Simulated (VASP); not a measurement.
# B5Ru3 (P-6m2) in VASP: notebook, part 2 of 3

VASP 6.6.1. The steps go on from the part before.

## (3) Single point, PBE

This run uses another cell than the first one, of 9.31 Å³/atom, 1.006 times its volume.

Input file INCAR:

```
ALGO = Normal
EDIFF = 1E-6
ENCUT = 520
GGA = PE
ISIF = 2
ISMEAR = 0
LASPH = True
LCHARG = True
LELF = True
LREAL = False
LVHAR = True
LWAVE = False
NBANDS = 38
NELM = 100
PREC = Accurate
SIGMA = 0.2
```

Input file KPOINTS:

```
k-points
0
Gamma
  6 6 2
```

Input file POSCAR:

```
B5Ru3
1.0
    2.9155984098      0.0000000000      0.0000000000
   -1.4577992049      2.5249822901      0.0000000000
    0.0000000000      0.0000000000     10.1165107346
B Ru
5 3
Direct
    0.3333333333      0.6666666667      0.6424622661
    0.6666666667      0.3333333333      0.7162902619
    0.3333333333      0.6666666667      0.3575377339
    0.6666666667      0.3333333333      0.2837097381
    0.0000000000      0.0000000000      0.0000000000
    0.3333333333      0.6666666667      0.8588680233
    0.3333333333      0.6666666667      0.1411319767
    0.6666666667      0.3333333333      0.5000000000
```

Potentials or basis: VASP PAW PBE potentials, release 64 (B, Ru_pv).

Launch:

```console
$ cat potpaw_PBE.64/B/POTCAR potpaw_PBE.64/Ru_pv/POTCAR > POTCAR
$ mpirun -np 1 vasp_std > vasp.out
```

OUTCAR:

```text
EDIFF = 1E-6
   ENCUT = 520
   GGA = PE
   ISIF = 2
   ISMEAR = 0
   LASPH = True
   LREAL = False
   NELM = 100
   PREC = Accurate

 ion  position               nearest neighbor table
   1  0.333  0.667  0.642-   2 1.84   2 1.84   2 1.84   6 2.19   8 2.22   8 2.22   8 2.22
   2  0.667  0.333  0.716-   1 1.84   1 1.84   1 1.84   8 2.19   6 2.22   6 2.22   6 2.22
   3  0.333  0.667  0.358-   4 1.84   4 1.84   4 1.84   7 2.19   8 2.22   8 2.22   8 2.22
   4  0.667  0.333  0.284-   3 1.84   3 1.84   3 1.84   8 2.19   7 2.22   7 2.22   7 2.22
   5  0.000  0.000  0.000-   6 2.21   7 2.21   6 2.21   7 2.21   6 2.21   7 2.21
   6  0.333  0.667  0.859-   1 2.19   5 2.21   5 2.21   5 2.21   2 2.22   2 2.22   2 2.22   7 2.86

   7  0.333  0.667  0.141-   3 2.19   5 2.21   5 2.21   5 2.21   4 2.22   4 2.22   4 2.22   6 2.86

   8  0.667  0.333  0.500-   2 2.19   4 2.19   1 2.22   3 2.22   1 2.22   3 2.22   3 2.22   1 2.22

  LATTYP: Found a hexagonal cell.
 ALAT       =     2.9155984098
 C/A-ratio  =     3.4697888093

  Lattice vectors:

 A1 = (   2.9155984098,   0.0000000000,   0.0000000000)
 A2 = (  -1.4577992049,   2.5249822901,   0.0000000000)
 A3 = (   0.0000000000,   0.0000000000,  10.1165107346)

Analysis of symmetry for initial positions (statically):
=====================================================================
 Subroutine PRICEL returns:
 Original cell was already a primitive cell.

 Routine SETGRP: Setting up the symmetry group for a
 hexagonal supercell.

 Subroutine GETGRP returns: Found 12 space group operations
 (whereof 12 operations were pure point group operations)
 out of a pool of 24 trial point group operations.

The static configuration has the point symmetry D_3h.

Analysis of symmetry for dynamics (positions and initial velocities):
=====================================================================
 Subroutine PRICEL returns:
 Original cell was already a primitive cell.

 Routine SETGRP: Setting up the symmetry group for a
 hexagonal supercell.

 Subroutine GETGRP returns: Found 12 space group operations
 (whereof 12 operations were pure point group operations)
 out of a pool of 24 trial point group operations.

The dynamic configuration has the point symmetry D_3h.

 Subroutine INISYM returns: Found 12 space group operations
 (whereof 12 operations are pure point group operations),
 and found     1 'primitive' translations

----------------------------------------------------------------------------------------

                                     Primitive cell

  volume of cell :      74.4761

  direct lattice vectors                    reciprocal lattice vectors
     2.915598410  0.000000000  0.000000000     0.342982764  0.198021191  0.000000000
    -1.457799205  2.524982290  0.000000000     0.000000000  0.396042382  0.000000000
     0.000000000  0.000000000 10.116510735     0.000000000  0.000000000  0.098848311

  length of vectors
     2.915598410  2.915598410 10.116510735     0.396042382  0.396042382  0.098848311

  position of ions in fractional coordinates (direct lattice)
     0.333333333  0.666666667  0.642462266
     0.666666667  0.333333333  0.716290262
     0.333333333  0.666666667  0.357537734
     0.666666667  0.333333333  0.283709738
     0.000000000  0.000000000  0.000000000
[... 53 lines left out ...]
  0.500000  0.000000  0.500000      3.000000
  0.166667  0.166667  0.500000      6.000000
  0.333333  0.166667  0.500000     12.000000
  0.333333  0.333333  0.500000      2.000000
   k-points           NKPTS =     14   k-points in BZ     NKDIM =     14   number of bands    NBANDS=     38
   number of dos      NEDOS =    301   number of ions     NIONS =      8
   total plane-waves  NPLWV =  46080
   dimension x,y,z NGX =    24 NGY =   24 NGZ =   80
   dimension x,y,z NGXF=    48 NGYF=   48 NGZF=  160
   ions per type =               5   3
   NGX,Y,Z   is equivalent  to a cutoff of  13.68, 13.68, 13.15 a.u.
   NGXF,Y,Z  is equivalent  to a cutoff of  27.37, 27.37, 26.29 a.u.
 SYSTEM =  unknown system
   PREC   = accura    normal or accurate (medium, high low for compatibility)
   ISTART =      0    job   : 0-new  1-cont  2-samecut
   ICHARG =      2    charge: 1-file 2-atom 10-const
   ISPIN  =      1    spin polarized calculation?
   LNONCOLLINEAR =      F non collinear calculations
   LSORBIT =      F    spin-orbit coupling
   LASPH  =      T    aspherical Exc in radial PAW
   ENCUT  =  520.0 eV  38.22 Ry    6.18 a.u.   5.42  5.42 18.81*2*pi/ulx,y,z
   NELM   =    100;   NELMIN=  2; NELMDL= -5     # of ELM steps
   EDIFF  = 0.1E-05   stopping-criterion for ELM
   LREAL  =      F    real-space projection
   EDIFFG = 0.1E-04   stopping-criterion for IOM
   NSW    =      0    number of steps for IOM
   IBRION =     -1    ionic relax: 0-MD 1-quasi-New 2-CG
   NFREE  =      0    steps in history (QN), initial steepest desc. (CG)
   ISIF   =      2    stress and relaxation
   ISYM   =      2    0-nonsym 1-usesym 2-fastsym
   POTIM  = 0.5000    time-step for ionic-motion
   TEBEG  =    0.0;   TEEND  =   0.0 temperature during run
   PSTRESS=    0.0 pullay stress
   NELECT =      57.0000    total number of electrons
   NUPDOWN=      -1.0000    fix difference up-down
   EMIN   =  10.00;   EMAX   =-10.00  energy-range for DOS
   EFERMI =   0.00;   METHOD = LEGACY
   ISMEAR =     0;   SIGMA  =   0.20  broadening in eV -4-tet -1-fermi 0-gaus
   EFERMI_NEDOS =   21; number of points for ismear=-14 and -15
   IALGO  =     38    algorithm
   IMIX   =      4    mixing-type and parameters
     AMIX     =   0.40;   BMIX     =  1.00
     AMIX_MAG =   1.60;   BMIX_MAG =  1.00
  volume/ion in A,a.u.               =       9.31        62.82
  Fermi-wavevector in a.u.,A,eV,Ry     =   1.497479  2.829826 30.510310  2.242445
  Thomas-Fermi vector in A             =   2.609362
   LORBIT       =      0    0 simple, 1 ext, 2 COOP (PROOUT), +10 PAW based schemes
   GGA     = PE    functional components
   LHFCALC =     F    Hartree Fock is set to
   AEXX    =    0.0000 exact exchange contribution
   IVDW    =     0    specifies the selected vdW correction
   LEPSILON=     F    determine dielectric tensor
   LRPA    =     F    only Hartree local field effects (RPA)
 non-spin polarized calculation
 Gauss-broadening in eV      SIGMA  =   0.20
  energy-cutoff  :      520.00
  volume of cell :       74.48
 maximum number of plane-waves:      2053
 NGX is ok and might be reduce to    24
   NGX = 11   NGY = 11   NGZ = 37

 number of electron      56.9999995 magnetization

 Free energy of the ion-electron system (eV)
  ---------------------------------------------------
  ext. energy  EPLUGINS =         0.00000000
  ---------------------------------------------------
  free energy    TOTEN  =       -63.31807099 eV

  energy without entropy =      -63.27041899  energy(sigma->0) =      -63.29424499

 E-fermi :  10.7653     XC(G=0): -13.2164

 val. band max:       10.6872395277   @ k =   0.5000   0.0000   0.0000
 cond. band min:      10.7708712021   @ k =   0.3333   0.3333   0.5000
 fundamental gap:      0.0836316744
 Fermi energy:        10.7653336158

 k-point     1 :       0.0000    0.0000    0.0000
  band No.  band energies     occupation
      1     -33.3564      2.00000
      2     -33.0544      2.00000
      3     -32.8863      2.00000
      4     -32.7476      2.00000
      5     -32.7476      2.00000
      6     -32.4339      2.00000
[... 563 lines left out ...]
     37      16.6470      0.00000
     38      17.3541      0.00000

------------------------ aborting loop because EDIFF is reached ----------------------------------------

  FORCE on cell =-STRESS in cart. coord.  units (eV):
  Direction    XX          YY          ZZ          XY          YZ          ZX
  --------------------------------------------------------------------------------------
  -------------------------------------------------------------------------------------
  Total       -0.0811028     -0.0811028      0.0808050      0.0000000      0.0000000      0.0000000
  in kB       -1.7447349     -1.7447349      1.7383288      0.0000000      0.0000000      0.0000000
  external PRESSURE =      -0.5837137 kB  Pullay stress =       0.0000000 kB

 VOLUME and BASIS-vectors are now :
 -----------------------------------------------------------------------------
  energy-cutoff  :      520.00
  volume of cell :       74.48
      direct lattice vectors                 reciprocal lattice vectors
     2.915598410  0.000000000  0.000000000     0.342982764  0.198021191  0.000000000
    -1.457799205  2.524982290  0.000000000     0.000000000  0.396042382  0.000000000
     0.000000000  0.000000000 10.116510735     0.000000000  0.000000000  0.098848311

 POSITION                                       TOTAL-FORCE (eV/Angst)
 -----------------------------------------------------------------------------------
     -0.00000      1.68332      6.49948         0.000000      0.000000      0.008600
      1.45780      0.84166      7.24636         0.000000      0.000000     -0.001205
     -0.00000      1.68332      3.61703         0.000000      0.000000     -0.008600
      1.45780      0.84166      2.87015         0.000000      0.000000      0.001205
      0.00000      0.00000      0.00000         0.000000      0.000000      0.000000
     -0.00000      1.68332      8.68875        -0.000000     -0.000000     -0.030052
     -0.00000      1.68332      1.42776        -0.000000     -0.000000      0.030052
      1.45780      0.84166      5.05826        -0.000000      0.000000      0.000000
 -----------------------------------------------------------------------------------
    total drift:                                0.000000     -0.000000     -0.000000

  FREE ENERGIE OF THE ION-ELECTRON SYSTEM (eV)
  ---------------------------------------------------
  free  energy   TOTEN  =       -63.3180709927 eV

  energy  without entropy=      -63.2704189924  energy(sigma->0) =      -63.29424499
```

Wall time 45 s (1 thread of Intel Xeon Platinum 8175M at 2.50GHz (Skylake/Cascade Lake), shared host); peak memory 0.2 GiB.

Results:

| Item | Value |
| --- | --- |
| Free energy | -63.3181 eV |
| Pressure | -0.1 GPa |
| Largest force | 0.030 eV/Å |

Forces in eV/Å, atoms in the order of the input:
```
B    0.000  0.000  0.009
B    0.000  0.000 -0.001
B    0.000  0.000 -0.009
B    0.000  0.000  0.001
B    0.000  0.000  0.000
Ru   0.000  0.000 -0.030
Ru   0.000  0.000  0.030
Ru   0.000  0.000  0.000
```

Stress tensor (GPa, compression positive):
```
-0.17  0.00  0.00
 0.00 -0.17  0.00
 0.00  0.00  0.17
```

Levels at points of the mesh, in eV from the Fermi level:
```tsv
k point	band 25	band 26	band 27	band 28	band 29	band 30	band 31	band 32	band 33	band 34
(0.00, 0.00, 0.00)	-2.65	-2.18	-2.18	-1.38	-1.38	0.75	1.50	1.50	3.09	3.09
(0.50, 0.00, 0.00)	-1.94	-1.88	-1.51	-0.08	0.12	0.22	0.87	1.15	1.84	2.25
(0.00, 0.00, 0.50)	-2.88	-2.07	-2.07	-1.57	-1.57	0.74	2.20	2.20	2.43	2.43
(0.50, 0.00, 0.50)	-2.78	-2.04	-0.43	0.12	0.21	0.42	0.88	1.07	1.28	1.73
```

Caveat: the k points lie up to 0.41 Å⁻¹ apart.

## (4) Single point, PBE

This run uses another cell than the first one, of 9.32 Å³/atom, 1.007 times its volume.

Input file INCAR:

```
SYSTEM = B5Ru3
PREC = Accurate
ENCUT = 520
EDIFF = 1E-7
ISMEAR = 0
SIGMA = 0.2
LREAL = .False.
LASPH = .True.
NELM = 100
ALGO = Normal
ISIF = 2
LWAVE = .False.
LCHARG = .False.
GGA = PE
NBANDS = 38
```

Input file KPOINTS:

```
regular mesh
0
Gamma
  12 12 2
  0 0 0
```

Input file POSCAR:

```
B5Ru3
1.0
    2.9182089881      0.0000000000      0.0000000000
   -1.4591044941      2.5272431173      0.0000000000
    0.0000000000      0.0000000000     10.1075995307
B Ru
5 3
Direct
    0.3333333333      0.6666666667      0.6422579994
    0.6666666667      0.3333333333      0.7164380672
    0.3333333333      0.6666666667      0.3577420006
    0.6666666667      0.3333333333      0.2835619328
    0.0000000000      0.0000000000      0.0000000000
    0.3333333333      0.6666666667      0.8586354406
    0.3333333333      0.6666666667      0.1413645594
    0.6666666667      0.3333333333      0.5000000000
```

Launch:

```console
$ cat potpaw_PBE.64/B/POTCAR potpaw_PBE.64/Ru_pv/POTCAR > POTCAR
$ mpirun -np 1 vasp_std > vasp.out
```

It took 1.7 min on 1 thread of Intel Xeon Platinum 8175M at 2.50GHz (Skylake/Cascade Lake), shared host; peak memory 0.24 GiB.

It converged, with:

- Free energy: -63.2778 eV
- Pressure: 0.0 GPa
- Largest force: 0.022 eV/Å

Forces on the atoms (eV/Å):
```
B    0.000  0.000  0.012
B    0.000  0.000 -0.013
B    0.000  0.000 -0.012
B    0.000  0.000  0.013
B    0.000  0.000  0.000
Ru   0.000  0.000 -0.022
Ru   0.000  0.000  0.022
Ru   0.000  0.000  0.000
```

Stress tensor (GPa, compression positive):
```
-0.17  0.00  0.00
 0.00 -0.17  0.00
 0.00  0.00  0.44
```

Levels at points of the mesh, in eV from the Fermi level:
```tsv
k point	band 26	band 27	band 28	band 29	band 30	band 31	band 32	band 33
(0.00, 0.00, 0.00)	-2.15	-2.15	-1.36	-1.36	0.76	1.51	1.51	3.11
(0.50, 0.00, 0.00)	-1.86	-1.49	-0.07	0.14	0.24	0.89	1.16	1.86
(0.00, 0.00, 0.50)	-2.05	-2.05	-1.55	-1.55	0.75	2.22	2.22	2.45
(0.50, 0.00, 0.50)	-2.03	-0.43	0.14	0.24	0.44	0.89	1.09	1.29
```

(Continued in part 3 of 3.)
